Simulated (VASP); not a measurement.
# B3SbPb (P4mm) in VASP: notebook

Runs on B3SbPb. Level: PBE. Tasks: single point, relaxation of cell and atoms.

Everything below comes from runs of VASP 6.6.1. Logs are shortened: lines on timing, memory, paths and dates and some standing lists are left out, and cuts for length are marked.

## (1) The cell of the first run

It takes space group P4mm (No. 99, tetragonal). The conventional cell has a = 3.081 Å, b = 3.081 Å, c = 8.918 Å, α = 90.00°, β = 90.00°, γ = 90.00°. Within 2.3 Å of B (site symmetry 4mm) lie 4 B at 1.72 Å. B (site symmetry 2mm) has 6 B at 1.72 to 2.18 Å within 2.3 Å. Within 3.4 Å of Sb (site symmetry 4mm) lie 4 B at 2.57 Å and 4 Sb at 3.08 Å. Within 3.3 Å of Pb (site symmetry 4mm) lie 1 B at 2.46 Å and 4 Pb at 3.08 Å.

## (2) Single point, PBE

The input, INCAR:

```
SYSTEM = B3SbPb
PREC = Accurate
ENCUT = 520
EDIFF = 1E-7
ISMEAR = 0
SIGMA = 0.1
LREAL = .FALSE.
LASPH = .TRUE.
NELM = 60
ALGO = Normal
ISIF = 2
LWAVE = .FALSE.
LCHARG = .FALSE.
GGA = PE
NBANDS = 22
```

The input, KPOINTS:

```
Automatic mesh
0
G
  12 12 4
  0 0 0
```

The input, POSCAR:

```
B3SbPb
1.0
    3.0810837931      0.0000000000      0.0000000000
    0.0000000000      3.0810837931      0.0000000000
    0.0000000000      0.0000000000      8.9175019801
B Sb Pb
3 1 1
Direct
    0.5000000000      0.5000000000      0.3339768839
    0.0000000000      0.5000000000      0.2488417404
    0.5000000000      0.0000000000      0.2488417404
    0.0000000000      0.0000000000      0.0179531916
    0.5000000000      0.5000000000      0.6103864436
```

Potentials or basis: VASP PAW PBE potentials, release 64 (B, Sb, Pb_d).

On the command line:

```console
> cat potpaw_PBE.64/B/POTCAR potpaw_PBE.64/Sb/POTCAR potpaw_PBE.64/Pb_d/POTCAR > POTCAR
> mpirun -np 1 vasp_std > vasp.out
```

OUTCAR:

```text
SYSTEM = B3SbPb
   PREC = Accurate
   ENCUT = 520
   EDIFF = 1E-7
   ISMEAR = 0
   LREAL = .FALSE.
   LASPH = .TRUE.
   NELM = 60
   ISIF = 2
   GGA = PE

 ion  position               nearest neighbor table
   1  0.500  0.500  0.334-   2 1.72   3 1.72   3 1.72   2 1.72   5 2.46
   2  0.000  0.500  0.249-   1 1.72   1 1.72   4 2.57   4 2.57
   3  0.500  0.000  0.249-   1 1.72   1 1.72   4 2.57   4 2.57
   4  0.000  0.000  0.018-   2 2.57   3 2.57   2 2.57   3 2.57
   5  0.500  0.500  0.610-   1 2.46

  LATTYP: Found a simple tetragonal cell.
 ALAT       =     3.0810837931
 C/A-ratio  =     2.8942744109

  Lattice vectors:

 A1 = (   3.0810837931,   0.0000000000,   0.0000000000)
 A2 = (   0.0000000000,   3.0810837931,   0.0000000000)
 A3 = (   0.0000000000,   0.0000000000,   8.9175019801)

Analysis of symmetry for initial positions (statically):
=====================================================================
 Subroutine PRICEL returns:
 Original cell was already a primitive cell.

 Routine SETGRP: Setting up the symmetry group for a
 simple tetragonal supercell.

 Subroutine GETGRP returns: Found  8 space group operations
 (whereof  8 operations were pure point group operations)
 out of a pool of 16 trial point group operations.

The static configuration has the point symmetry C_4v.

Analysis of symmetry for dynamics (positions and initial velocities):
=====================================================================
 Subroutine PRICEL returns:
 Original cell was already a primitive cell.

 Routine SETGRP: Setting up the symmetry group for a
 simple tetragonal supercell.

 Subroutine GETGRP returns: Found  8 space group operations
 (whereof  8 operations were pure point group operations)
 out of a pool of 16 trial point group operations.

The dynamic configuration has the point symmetry C_4v.

 Subroutine INISYM returns: Found  8 space group operations
 (whereof  8 operations are pure point group operations),
 and found     1 'primitive' translations

----------------------------------------------------------------------------------------

                                     Primitive cell

  volume of cell :      84.6545

  direct lattice vectors                    reciprocal lattice vectors
     3.081083793  0.000000000  0.000000000     0.324561118  0.000000000  0.000000000
     0.000000000  3.081083793  0.000000000     0.000000000  0.324561118  0.000000000
     0.000000000  0.000000000  8.917501980     0.000000000  0.000000000  0.112139028

  length of vectors
     3.081083793  3.081083793  8.917501980     0.324561118  0.324561118  0.112139028
[... 92 lines left out ...]
   NFREE  =      0    steps in history (QN), initial steepest desc. (CG)
   ISIF   =      2    stress and relaxation
   ISYM   =      2    0-nonsym 1-usesym 2-fastsym
   POTIM  = 0.5000    time-step for ionic-motion
   TEBEG  =    0.0;   TEEND  =   0.0 temperature during run
   PSTRESS=    0.0 pullay stress
   NELECT =      28.0000    total number of electrons
   NUPDOWN=      -1.0000    fix difference up-down
   EMIN   =  10.00;   EMAX   =-10.00  energy-range for DOS
   EFERMI =   0.00;   METHOD = LEGACY
   ISMEAR =     0;   SIGMA  =   0.10  broadening in eV -4-tet -1-fermi 0-gaus
   EFERMI_NEDOS =   21; number of points for ismear=-14 and -15
   IALGO  =     38    algorithm
   IMIX   =      4    mixing-type and parameters
     AMIX     =   0.40;   BMIX     =  1.00
     AMIX_MAG =   1.60;   BMIX_MAG =  1.00
  volume/ion in A,a.u.               =      16.93       114.26
  Fermi-wavevector in a.u.,A,eV,Ry     =   1.132168  2.139487 17.439998  1.281804
  Thomas-Fermi vector in A             =   2.268868
   LORBIT       =      0    0 simple, 1 ext, 2 COOP (PROOUT), +10 PAW based schemes
   GGA     = PE    functional components
   LHFCALC =     F    Hartree Fock is set to
   AEXX    =    0.0000 exact exchange contribution
   IVDW    =     0    specifies the selected vdW correction
   LEPSILON=     F    determine dielectric tensor
   LRPA    =     F    only Hartree local field effects (RPA)
 non-spin polarized calculation
 Gauss-broadening in eV      SIGMA  =   0.10
  energy-cutoff  :      520.00
  volume of cell :       84.65
 maximum number of plane-waves:      2306
 NGX is ok and might be reduce to    24

 number of electron      27.9999998 magnetization

 Free energy of the ion-electron system (eV)
  ---------------------------------------------------
  ext. energy  EPLUGINS =         0.00000000
  ---------------------------------------------------
  free energy    TOTEN  =       -25.12700459 eV

  energy without entropy =      -25.12301988  energy(sigma->0) =      -25.12501224

 E-fermi :   6.7232     XC(G=0): -10.1833

 val. band max:        6.7052801618   @ k =   0.4167   0.4167   0.5000
 cond. band min:       6.7460005701   @ k =   0.4167   0.4167   0.2500
 fundamental gap:      0.0407204084
 Fermi energy:         6.7231811846

 k-point     1 :       0.0000    0.0000    0.0000
  band No.  band energies     occupation
      1     -10.4641      2.00000
      2     -10.0971      2.00000
      3      -9.6724      2.00000
      4      -9.6724      2.00000
      5      -9.6268      2.00000
      6      -7.8987      2.00000
[... 589 lines left out ...]
     21      12.4093      0.00000
     22      13.5585      0.00000

 [... further k-points ...]

------------------------ aborting loop because EDIFF is reached ----------------------------------------

  FORCE on cell =-STRESS in cart. coord.  units (eV):
  Direction    XX          YY          ZZ          XY          YZ          ZX
  --------------------------------------------------------------------------------------
  -------------------------------------------------------------------------------------
  Total        0.0013471      0.0013471      0.0522711      0.0000000      0.0000000      0.0000000
  in kB        0.0254949      0.0254949      0.9892869      0.0000000      0.0000000      0.0000000
  external PRESSURE =       0.3467589 kB  Pullay stress =       0.0000000 kB

 VOLUME and BASIS-vectors are now :
 -----------------------------------------------------------------------------
  energy-cutoff  :      520.00
  volume of cell :       84.65
      direct lattice vectors                 reciprocal lattice vectors
     3.081083793  0.000000000  0.000000000     0.324561118  0.000000000  0.000000000
     0.000000000  3.081083793  0.000000000     0.000000000  0.324561118  0.000000000
     0.000000000  0.000000000  8.917501980     0.000000000  0.000000000  0.112139028

 POSITION                                       TOTAL-FORCE (eV/Angst)
 -----------------------------------------------------------------------------------
      1.54054      1.54054      2.97824         0.000000      0.000000      0.003735
      0.00000      1.54054      2.21905        -0.000000      0.000000      0.014348
      1.54054      0.00000      2.21905         0.000000      0.000000      0.014348
      0.00000      0.00000      0.16010         0.000000      0.000000     -0.035930
      1.54054      1.54054      5.44312         0.000000     -0.000000      0.003499
 -----------------------------------------------------------------------------------
    total drift:                                0.000000     -0.000000      0.000070

  FREE ENERGIE OF THE ION-ELECTRON SYSTEM (eV)
  ---------------------------------------------------
  free  energy   TOTEN  =       -25.1270045882 eV

  energy  without entropy=      -25.1230198832  energy(sigma->0) =      -25.12501224
```

OSZICAR:

```text
N       E                     dE             d eps       ncg     rms          rms(c)
DAV:   1     0.218095717551E+03    0.21810E+03   -0.12419E+04  3704   0.124E+03
DAV:   2    -0.926882588203E+01   -0.22736E+03   -0.21632E+03  3976   0.325E+02
DAV:   3    -0.277597638089E+02   -0.18491E+02   -0.17938E+02  4878   0.994E+01
DAV:   4    -0.283757897843E+02   -0.61603E+00   -0.61294E+00  4556   0.188E+01
DAV:   5    -0.283997321513E+02   -0.23942E-01   -0.23935E-01  5318   0.389E+00    0.737E+00
DAV:   6    -0.251784627723E+02    0.32213E+01   -0.15444E+01  5350   0.241E+01    0.386E+00
DAV:   7    -0.251360070556E+02    0.42456E-01   -0.28059E+00  4230   0.686E+00    0.190E+00
DAV:   8    -0.251281848417E+02    0.78222E-02   -0.16210E-01  5012   0.235E+00    0.894E-01
DAV:   9    -0.251266178949E+02    0.15669E-02   -0.20497E-02  4352   0.743E-01    0.223E-01
DAV:  10    -0.251269267779E+02   -0.30888E-03   -0.14625E-03  4744   0.254E-01    0.970E-02
DAV:  11    -0.251269916668E+02   -0.64889E-04   -0.36823E-04  4460   0.136E-01    0.141E-02
DAV:  12    -0.251270006809E+02   -0.90141E-05   -0.40626E-05  4610   0.432E-02    0.752E-03
DAV:  13    -0.251270043725E+02   -0.36916E-05   -0.78700E-06  4524   0.215E-02    0.275E-03
DAV:  14    -0.251270045956E+02   -0.22307E-06   -0.87823E-07  4456   0.677E-03    0.135E-03
DAV:  15    -0.251270045882E+02    0.73560E-08   -0.13275E-07  3768   0.226E-03
   1 F= -.25127005E+02 E0= -.25125012E+02  d E =-.398471E-02
```

stdout:

```text
POSCAR found type information on POSCAR B SbPb
 POSCAR found :  3 types and       5 ions
 scaLAPACK will be used
 LDA part: xc-table for (Slater+PW92), standard interpolation
 POSCAR, INCAR and KPOINTS ok, starting setup
 FFT: planning ... GRIDC
 FFT: planning ... GRID_SOFT
 FFT: planning ... GRID
 WAVECAR not read
 entering main loop
```

It took 3 min on 1 thread of Intel Xeon Platinum 8259CL at 2.50GHz (Skylake/Cascade Lake), shared host; peak memory 0.3 GiB.

Results:

| Item | Value |
| --- | --- |
| Free energy | -25.1270 eV |
| Pressure | 0.0 GPa |
| Largest force | 0.036 eV/Å |
| Band gap on the k mesh | zero (bands 14 and 15 overlap by 4.85 eV) |

Forces in eV/Å, atoms in the order of the input:
```
B    0.000  0.000  0.004
B    0.000  0.000  0.014
B    0.000  0.000  0.014
Sb   0.000  0.000 -0.036
Pb   0.000  0.000  0.003
```

Stress tensor (GPa, compression positive):
```
0.00 0.00 0.00
0.00 0.00 0.00
0.00 0.00 0.10
```

Caveat: spin-orbit coupling is left out, which moves the levels of the heavy elements.

## (3) Relaxation of cell and atoms, PBE

This run uses another cell than the first one, of 18.15 Å³/atom.

The input, INCAR:

```
  PREC = Accurate
  ENCUT = 600
  EDIFF = 1E-6
  ISMEAR = 0
  SIGMA = 0.1
  LREAL = False
  LASPH = True
  NELM = 100
  ALGO = Normal
  ISIF = 3
  LWAVE = False
  LCHARG = False
  GGA = PE
  IBRION = 2
  NSW = 100
  EDIFFG = -0.01
```

The input, KPOINTS:

```
regular mesh
0
Gamma
  12 12 4
```

The input, POSCAR:

```
B3SbPb
1.0
    3.1230435643      0.0000000000      0.0000000000
    0.0000000000      3.1230435643      0.0000000000
    0.0000000000      0.0000000000      9.3046342635
B Sb Pb
3 1 1
Direct
    0.5000000000      0.5000000000      0.3294863389
    0.0000000000      0.5000000000      0.2498109928
    0.5000000000      0.0000000000      0.2498109928
    0.0000000000      0.0000000000      0.0404169197
    0.5000000000      0.5000000000      0.5904747557
```

Potentials or basis: VASP PAW PBE potentials, release 64 (B, Sb, Pb_d).

On the command line:

```console
> cat potpaw_PBE.64/B/POTCAR potpaw_PBE.64/Sb/POTCAR potpaw_PBE.64/Pb_d/POTCAR > POTCAR
> mpirun -np 1 vasp_std > vasp.out
```

It took 49 min on 1 thread of Intel Xeon Platinum 8259CL at 2.50GHz (Skylake/Cascade Lake), shared host; peak memory 0.39 GiB.

Results (log left out):

| Item | Value |
| --- | --- |
| Free energy | -25.1304 eV |
| Relaxed volume | 16.92 Å³/atom |
| Relaxed cell | a = 3.081 Å, b = 3.081 Å, c = 8.913 Å, α = 90.00°, β = 90.00°, γ = 90.00° |
| Space group after relaxing (to 0.1 Å) | P4mm (No. 99) |
| Energy gained by relaxing | 16.3 meV/atom |
| Ionic steps | 24 |
| Pressure after relaxing | 0.0 GPa |
| Largest force after relaxing | 0.010 eV/Å |
| Band gap on the k mesh | zero (bands 14 and 15 overlap by 4.87 eV) |

Forces on the atoms (eV/Å):
```
B    0.000  0.000 -0.010
B    0.000  0.000  0.002
B    0.000  0.000  0.002
Sb   0.000  0.000  0.001
Pb   0.000  0.000  0.005
```

Step by step:
```
step  energy change (eV)  largest force (eV/Å)  pressure (GPa)  volume (Å³)
   1              0.0000                0.7216           -0.04        90.75
   2             -0.0546                0.2537           -0.46        90.67
   3             -0.0571                0.0864           -0.53        90.64
   4             -0.0574                0.1128           -0.52        90.65
   5             -0.0599                0.1236            0.18        89.84
   6             -0.0599                0.1254            0.23        89.76
   7             -0.0617                0.0772            0.05        89.70
   8             -0.0620                0.1224           -0.08        89.66
   9             -0.0630                0.1133           -0.11        89.48
  10             -0.0656                0.0885           -0.18        88.94
  11             -0.0687                0.1366           -0.27        87.86
  12             -0.0670                0.2983           -0.29        85.71
  13             -0.0695                0.1684           -0.27        87.26
  14             -0.0701                0.1644           -0.27        87.15
  15             -0.0719                0.1581           -0.24        86.81
  16             -0.0749                0.1459           -0.16        86.12
  17             -0.0786                0.1217            0.04        84.76
  18             -0.0788                0.1092            0.15        84.08
  19             -0.0789                0.1132            0.13        84.27
  20             -0.0799                0.0995            0.00        84.42
  21             -0.0809                0.0742           -0.32        84.79
  22             -0.0815                0.0298           -0.01        84.61
  23             -0.0815                0.0270            0.01        84.59
  24             -0.0815                0.0095            0.01        84.61
```

Final structure:
```xyz
5
Lattice="3.0809 0.0000 0.0000 0.0000 3.0809 0.0000 0.0000 0.0000 8.9135" Properties=species:S:1:pos:R:3 pbc="T T T"
B     1.5405    1.5405    2.9778
B     0.0000    1.5405    2.2194
B     1.5405    0.0000    2.2194
Sb    0.0000    0.0000    0.1550
Pb    1.5405    1.5405    5.4422
```

Levels at points of the mesh, in eV from the Fermi level:
| k point | band 12 | band 13 | band 14 | band 15 | band 16 | band 17 |
| --- | --- | --- | --- | --- | --- | --- |
| (0.00, 0.00, 0.00) | -2.98 | 1.27 | 3.26 | 3.28 | 3.28 | 3.38 |
| (0.50, 0.00, 0.00) | -2.47 | -2.01 | -1.69 | 0.69 | 1.37 | 3.07 |
| (0.50, 0.50, 0.00) | -4.13 | -4.13 | -0.88 | -0.88 | -0.28 | 1.49 |
| (0.00, 0.00, 0.50) | -1.08 | 0.88 | 1.27 | 3.24 | 3.24 | 3.38 |
| (0.50, 0.00, 0.50) | -2.93 | -2.54 | -2.47 | 1.37 | 2.27 | 3.46 |
| (0.50, 0.50, 0.50) | -4.18 | -4.17 | -0.60 | -0.60 | -0.10 | 1.10 |

Caveat: spin-orbit coupling is left out, which moves the levels of the heavy elements.

The gap in the log of VASP goes by the Fermi energy; the results here count the filled bands.